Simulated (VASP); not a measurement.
Here is a VASP 6.6.1 calculation.

File INCAR:

```
ALGO     = Normal         # electronic algorithm
EDIFF    = 1E-6           # SCF threshold, eV
ENCUT    = 500            # plane-wave cutoff, eV
GGA      = PE             # functional
GGA_COMPAT= False        
ISIF     = 2              # what is computed and relaxed
ISMEAR   = 0              # smearing method
LASPH    = True           # aspherical terms in the spheres
LCHARG   = False          # write CHGCAR
LREAL    = False          # projectors in reciprocal space
LWAVE    = False          # write WAVECAR
NBANDS   = 24             # bands
NELM     = 120            # most SCF steps
PREC     = Accurate       # precision mode
SIGMA    = 0.1            # smearing width, eV
```

File KPOINTS:

```
k-points
0
Gamma
  6 6 2
```

Contents of POSCAR:

```
Si5P2
1.0
    3.7793320328      0.0000000000      0.0000000000
   -1.8896660164      3.2729975498      0.0000000000
    0.0000000000      0.0000000000     10.8335498395
Si P
5 2
Direct
    0.3333333333      0.6666666667      0.3148611709
    0.6666666667      0.3333333333      0.6851388291
    0.0000000000      0.0000000000      0.3913774746
    0.0000000000      0.0000000000      0.6086225254
    0.0000000000      0.0000000000      0.0000000000
    0.3333333333      0.6666666667      0.1068368072
    0.6666666667      0.3333333333      0.8931631928
```

Potentials or basis: VASP PAW PBE potentials, release 64 (Si, P).

Run with:

```console
$ cat potpaw_PBE.64/Si/POTCAR potpaw_PBE.64/P/POTCAR > POTCAR
$ mpirun -np 1 vasp_std > vasp.out
```

Q: Estimate the pressure.

A: 0.0 GPa.

Q: Estimate the largest force.

A: 0.163 eV/Å.

Q: Predict the band gap on the k mesh.

A: Zero (bands 15 and 16 overlap by 0.36 eV).

Stress tensor (GPa, compression positive):
```
-0.26  0.00  0.00
 0.00 -0.26  0.00
 0.00  0.00  0.45
```

Run time: the PBE single point behind this (7 atoms in its input) took 60 s on one MPI rank of AMD EPYC (Zen 3). The host was shared with other jobs.
